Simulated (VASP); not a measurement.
# BaTiO3 (P4mm) in VASP: dielectric tensor with r2SCAN

Aim: the dielectric tensor of BaTiO3 with r2SCAN.

All numbers are computed with VASP 6.6.1; they aren't measurements. Logs are shortened: lines on timing, memory, paths and dates and some standing lists are left out, and cuts for length are marked.

### Step 1. The cell of the first run

Symmetry: P4mm, No. 99, tetragonal system. The conventional cell has a = 3.972 Å, b = 3.972 Å, c = 4.112 Å, α = 90.00°, β = 90.00°, γ = 90.00°. Within 3.7 Å of Ba (site symmetry 4mm) lie 12 O at 2.79 to 2.92 Å and 8 Ti at 3.44 to 3.53 Å. Within 2.4 Å of Ti (site symmetry 4mm) lie 6 O at 1.82 to 2.29 Å. Within 2.4 Å of O (site symmetry 4mm) lie 2 Ti at 1.82 to 2.29 Å. O (site symmetry 2mm) has 2 Ti at 1.99 Å within 2.6 Å.

### Step 2. Dielectric tensor, r2SCAN

The input, INCAR:

```
SYSTEM = BaTiO3
PREC = Accurate
ENCUT = 580
EDIFF = 1E-8
ISMEAR = 0
SIGMA = 0.01
LREAL = .FALSE.
LASPH = .TRUE.
NELM = 300
ALGO = All
ISIF = 2
LWAVE = .FALSE.
LCHARG = .FALSE.
METAGGA = R2SCAN
LMIXTAU = .TRUE.
LCALCEPS = .TRUE.
GGA_COMPAT = .FALSE.
ISEARCH = 1
KPAR = 4
```

The input, KPOINTS:

```
Automatic mesh
0
G
  6 6 6
  0 0 0
```

The input, POSCAR:

```
BaTiO3
1.0
    3.9723669980      0.0000000000      0.0000000000
    0.0000000000      3.9723669980      0.0000000000
    0.0000000000      0.0000000000      4.1122280131
Ba Ti O
1 1 3
Direct
    0.0000000000      0.0000000000     -0.0043575938
    0.5000000000      0.5000000000      0.4775259965
    0.5000000000      0.5000000000      0.0345448926
    0.5000000000      0.0000000000      0.5176433524
    0.0000000000      0.5000000000      0.5176433524
```

Potentials or basis: VASP PAW PBE potentials, release 64 (Ba_sv, Ti_sv, O).

The run is started by

```bash
$ cat potpaw_PBE.64/Ba_sv/POTCAR potpaw_PBE.64/Ti_sv/POTCAR potpaw_PBE.64/O/POTCAR > POTCAR
$ mpirun -np 4 vasp_std > vasp.out
```

OUTCAR:

```text
SYSTEM = BaTiO3
   PREC = Accurate
   ENCUT = 580
   EDIFF = 1E-8
   ISMEAR = 0
   LREAL = .FALSE.
   LASPH = .TRUE.
   NELM = 300
   ISIF = 2
   METAGGA = R2SCAN

 ion  position               nearest neighbor table
   1  0.000  0.000  0.996-   4 2.79   5 2.79   5 2.79   4 2.79   3 2.81   3 2.81   3 2.81   3 2.81
                             4 2.92   5 2.92   5 2.92   4 2.92   2 3.44   2 3.44   2 3.44   2 3.44
   2  0.500  0.500  0.478-   3 1.82   4 1.99   5 1.99   4 1.99   5 1.99   3 2.29   1 3.44   1 3.44
                             1 3.44   1 3.44   1 3.53   1 3.53   1 3.53   1 3.53
   3  0.500  0.500  0.035-   2 1.82   2 2.29   1 2.81   1 2.81   1 2.81   1 2.81
   4  0.500  0.000  0.518-   2 1.99   2 1.99   1 2.79   1 2.79   1 2.92   1 2.92
   5  0.000  0.500  0.518-   2 1.99   2 1.99   1 2.79   1 2.79   1 2.92   1 2.92

  LATTYP: Found a simple tetragonal cell.
 ALAT       =     3.9723669980
 C/A-ratio  =     1.0352084828

  Lattice vectors:

 A1 = (   3.9723669980,   0.0000000000,   0.0000000000)
 A2 = (   0.0000000000,   3.9723669980,   0.0000000000)
 A3 = (   0.0000000000,   0.0000000000,   4.1122280131)

Analysis of symmetry for initial positions (statically):
=====================================================================
 Subroutine PRICEL returns:
 Original cell was already a primitive cell.

 Routine SETGRP: Setting up the symmetry group for a
 simple tetragonal supercell.

 Subroutine GETGRP returns: Found  8 space group operations
 (whereof  8 operations were pure point group operations)
 out of a pool of 16 trial point group operations.

The static configuration has the point symmetry C_4v.

Analysis of symmetry for dynamics (positions and initial velocities):
=====================================================================
 Subroutine PRICEL returns:
 Original cell was already a primitive cell.

 Routine SETGRP: Setting up the symmetry group for a
 simple tetragonal supercell.

 Subroutine GETGRP returns: Found  8 space group operations
 (whereof  8 operations were pure point group operations)
 out of a pool of 16 trial point group operations.

The dynamic configuration has the point symmetry C_4v.

 Subroutine INISYM returns: Found  8 space group operations
 (whereof  8 operations are pure point group operations),
 and found     1 'primitive' translations

----------------------------------------------------------------------------------------

                                     Primitive cell

[... 157 lines left out ...]
      1     -55.2081      2.00000
      2     -30.4769      2.00000
      3     -30.3623      2.00000
      4     -30.3623      2.00000
      5     -22.1094      2.00000
      6     -14.3960      2.00000
[... 637 lines left out ...]
     23   10000.0000      0.00000
     24   10000.0000      0.00000

 [... further k-points ...]

------------------------ aborting loop because EDIFF is reached ----------------------------------------

            Ionic dipole moment: p[ion]=(   -47.66840   -47.66840     0.43477 ) |e| Angst

 Total electronic dipole moment: p[elc]=(    -0.00000    -0.00000    -2.01961 ) |e| Angst

 MACROSCOPIC STATIC DIELECTRIC TENSOR (including local field effects)
 ------------------------------------------------------
           5.663793     0.000000     0.000000
           0.000000     5.663793     0.000000
           0.000000    -0.000000     4.976576
 ------------------------------------------------------

 PIEZOELECTRIC TENSOR (including local field effects) (e Angst)
          XX          YY          ZZ          XY          YZ          ZX
  --------------------------------------------------------------------------------
  x     0.00000     0.00000     0.00000     0.00000     0.00000    -0.47821
  y    -0.00000     0.00000    -0.00000     0.00000    -0.47827     0.00000
  z    -0.78701    -0.78701    -0.52614     0.00000     0.00000     0.00000

 PIEZOELECTRIC TENSOR (including local field effects) (C/m^2)
          XX          YY          ZZ          XY          YZ          ZX
  --------------------------------------------------------------------------------
  x     0.00000     0.00000     0.00000     0.00000     0.00000    -0.11807
  y    -0.00000     0.00000    -0.00000     0.00000    -0.11809     0.00000
  z    -0.19432    -0.19432    -0.12991     0.00000     0.00000     0.00000

 BORN EFFECTIVE CHARGES (including local field effects) (in |e|, cummulative output)
 ---------------------------------------------------------------------------------
 ion    1
    1     2.68969     0.00000    -0.00000
    2     0.00000     2.68969     0.00000
    3     0.00000     0.00000     2.81007
 ion    2
    1     6.80993     0.00000     0.00000
    2     0.00000     6.80993     0.00000
    3     0.00000     0.00000     5.29022
 ion    3
    1    -1.96350     0.00000     0.00000
    2     0.00000    -1.96350    -0.00000
    3     0.00000     0.00000    -4.32842
 ion    4
    1    -2.09208     0.00000     0.00000
    2     0.00000    -5.44404     0.00000
    3     0.00000     0.00000    -1.88593
 ion    5
    1    -5.44404     0.00000     0.00000
    2     0.00000    -2.09208     0.00000
    3     0.00000     0.00000    -1.88593

  FORCE on cell =-STRESS in cart. coord.  units (eV):
  Direction    XX          YY          ZZ          XY          YZ          ZX
  --------------------------------------------------------------------------------------
  -------------------------------------------------------------------------------------
  Total        0.7223900      0.7223900      0.7870609      0.0000000      0.0000000      0.0000000
  in kB       17.8363674     17.8363674     19.4331401      0.0000000      0.0000000      0.0000000
  external PRESSURE =      18.3686250 kB  Pullay stress =       0.0000000 kB

 VOLUME and BASIS-vectors are now :
 -----------------------------------------------------------------------------
  energy-cutoff  :      580.00
  volume of cell :       64.89
      direct lattice vectors                 reciprocal lattice vectors
     3.972366998  0.000000000  0.000000000     0.251739077  0.000000000  0.000000000
     0.000000000  3.972366998  0.000000000     0.000000000  0.251739077  0.000000000
     0.000000000  0.000000000  4.112228013     0.000000000  0.000000000  0.243177177

 POSITION                                       TOTAL-FORCE (eV/Angst)
 -----------------------------------------------------------------------------------
      0.00000      0.00000      4.09431         0.000000     -0.000000      0.028934
      1.98618      1.98618      1.96370        -0.000000     -0.000000      0.161392
      1.98618      1.98618      0.14206         0.000000      0.000000     -0.156993
      1.98618      0.00000      2.12867         0.000000     -0.000000     -0.016667
      0.00000      1.98618      2.12867         0.000000     -0.000000     -0.016667
 -----------------------------------------------------------------------------------
    total drift:                                0.000000     -0.000000     -0.006148

  FREE ENERGIE OF THE ION-ELECTRON SYSTEM (eV)
  ---------------------------------------------------
  free  energy   TOTEN  =       -74.2452968863 eV

  energy  without entropy=      -74.2452968863  energy(sigma->0) =      -74.24529689
```

OSZICAR:

```text
N       E                     dE             d eps       ncg     rms           ort
DAV:   1     0.450932442292E+03    0.45093E+03   -0.23552E+04   960   0.205E+03
DAV:   2    -0.409155431478E+02   -0.49185E+03   -0.48398E+03   960   0.529E+02
DAV:   3    -0.942174585326E+02   -0.53302E+02   -0.51269E+02   960   0.158E+02
[... 16 lines left out ...]
CGA:  12    -0.742452967959E+02   -0.66627E-07   -0.72119E-07   960   0.223E-06   0.842E-07
 trl  13    -0.742452968284E+02   -0.32543E-07   -0.91973E-07   960   0.264E-06  -0.352E-06
SDA:  14    -0.742452968825E+02   -0.86608E-07   -0.91973E-07   960   0.279E-06  -0.110E-06
 trl  15    -0.742452968914E+02   -0.89090E-08   -0.11367E-07   960   0.279E-06   0.802E-07
CGA:  16    -0.742452968863E+02   -0.38335E-08   -0.11367E-07   960   0.631E-07  -0.172E-12
   1 F= -.74245297E+02 E0= -.74245297E+02  d E =-.618848-163
```

Wall time 24 min (4 MPI ranks of Intel Xeon Platinum 8259CL at 2.50GHz (Skylake/Cascade Lake), shared host); peak memory 0.73 GiB.

Results:

* Band gap on the k mesh: 2.21 eV (least direct gap 2.71 eV)
* Electronic dielectric tensor (diagonal): 5.66, 5.66, 4.98
* Born charges (mean of the diagonal): Ba +2.73; Ti +6.30; O -2.75, -3.14 (each value once) e

Levels at points of the mesh, in eV from the valence-band top:
| k point | band 16 | band 17 | band 18 | band 19 | band 20 | band 21 | band 22 | band 23 | band 24 |
| --- | --- | --- | --- | --- | --- | --- | --- | --- | --- |
| (0.00, 0.00, 0.00) | -1.61 | -1.32 | -0.73 | -0.50 | -0.50 | 2.21 | 2.69 | 3.86 | 5.15 |
| (0.50, 0.00, 0.00) | -2.01 | -1.95 | -1.72 | -1.41 | -1.22 | 2.79 | 3.90 | 4.04 | 7.51 |
| (0.50, 0.50, 0.00) | -2.96 | -2.02 | -1.13 | -1.13 | -0.07 | 4.01 | 4.01 | 4.39 | 4.95 |
| (0.00, 0.00, 0.50) | -2.13 | -2.05 | -2.03 | -0.76 | -0.76 | 2.35 | 3.91 | 3.91 | 7.11 |
| (0.50, 0.00, 0.50) | -2.69 | -1.87 | -1.10 | -1.04 | -0.42 | 3.92 | 3.94 | 4.33 | 6.05 |
| (0.50, 0.50, 0.50) | -2.60 | -2.60 | -0.34 | -0.34 | 0.00 | 4.50 | 5.66 | 6.74 | 7.01 |

Electronic dielectric tensor:
```
5.66 0.00 0.00
0.00 5.66 0.00
0.00 0.00 4.98
```

Born effective charge tensors (e):
atom 1, Ba
```
2.69 0.00 0.00
0.00 2.69 0.00
0.00 0.00 2.81
```
atom 2, Ti
```
6.81 0.00 0.00
0.00 6.81 0.00
0.00 0.00 5.29
```
atom 3, O
```
-1.96  0.00  0.00
 0.00 -1.96  0.00
 0.00  0.00 -4.33
```
atom 4, O
```
-2.09  0.00  0.00
 0.00 -5.44  0.00
 0.00  0.00 -1.89
```
atom 5, O
```
-5.44  0.00  0.00
 0.00 -2.09  0.00
 0.00  0.00 -1.89
```

Dipole moments of the cell (e·Å, modulo the quantum): ionic -47.668, -47.668, 0.435; electronic 0.000, 0.000, -2.020

Caveat: the PAW data sets were made with another functional, which shifts forces and pressure a little; spin-orbit coupling is left out, which moves the levels of the heavy elements. r2SCAN opens gaps a little over a GGA but as a rule still falls short of measured ones.
